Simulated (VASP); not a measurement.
HfBe2Si2:

```xyz
5
Lattice="3.7602 0.0000 0.0000 -1.8483 3.2881 0.0000 -0.4167 -0.6434 5.6886" Properties=species:S:1:pos:R:3 pbc="T T T"
Hf    0.0000    0.0000    0.0000
Be    1.4670    0.3588    3.9444
Be    0.0281    2.2859    1.7441
Si    1.9210    1.1573    1.7433
Si   -0.4258    1.4874    3.9453
```

| Item | Value |
| --- | --- |
| Program | VASP 6.6.1 |
| Task | relaxation of cell and atoms |
| Functional | PBE |
| Potentials or basis | VASP PAW PBE potentials, release 64 (Hf_pv, Be, Si) |
| Cutoff | 600 eV |
| k mesh | 6 × 6 × 4 |
| Occupations | gaussian, width 0.1 eV |
| Spin | no spin polarisation |

At the start: pressure 0.4 GPa; volume 14.07 Å³/atom.

Problem. How do energy, volume and symmetry change on relaxing?

Solution. Over 19 steps the energy falls by 4.9 meV/atom and the volume is 14.20 Å³/atom (+1.0 %); space group P-1 (No. 2, to 0.05 Å).

The path:
```csv
step,energy change (eV),largest force (eV/Å),pressure (GPa),volume (Å³)
1,0.0000,0.1877,0.39,70.33
2,-0.0047,0.1009,-0.32,70.68
3,-0.0047,0.1027,-0.31,70.69
4,-0.0063,0.0759,0.06,70.48
5,-0.0068,0.0594,0.36,70.32
6,-0.0082,0.0535,0.26,70.43
7,-0.0106,0.0835,-0.10,70.75
8,-0.0108,0.1063,-0.25,70.89
9,-0.0119,0.0955,-0.20,70.90
10,-0.0141,0.0811,-0.05,70.93
11,-0.0138,0.1502,0.25,70.99
12,-0.0147,0.0998,0.09,70.96
13,-0.0162,0.0884,0.01,71.03
14,-0.0173,0.0753,-0.20,71.23
15,-0.0174,0.0767,-0.15,71.18
16,-0.0194,0.0647,-0.11,71.15
17,-0.0228,0.0661,0.00,71.05
18,-0.0231,0.0669,0.03,71.01
19,-0.0246,0.0390,0.06,71.01
```

Final structure:
```
CELL_PARAMETERS angstrom
3.79465 -0.00835 -0.07507
-1.87293 3.28363 0.10202
-0.53170 -0.52897 5.70585
ATOMIC_POSITIONS crystal
Hf 0.00000 0.00000 0.00000
Be 0.58137 0.28560 0.68950
Be 0.41863 0.71440 0.31050
Si 0.75600 0.38191 0.30205
Si 0.24400 0.61809 0.69795
```

A run of the PBE cell relaxation behind this (5 atoms in its input) took 20 min of wall time on one MPI rank of Intel Xeon Platinum 8259CL (Skylake/Cascade Lake). The command was `mpirun -np 1 vasp_std > vasp.out`. The host was shared, so the time is rough.
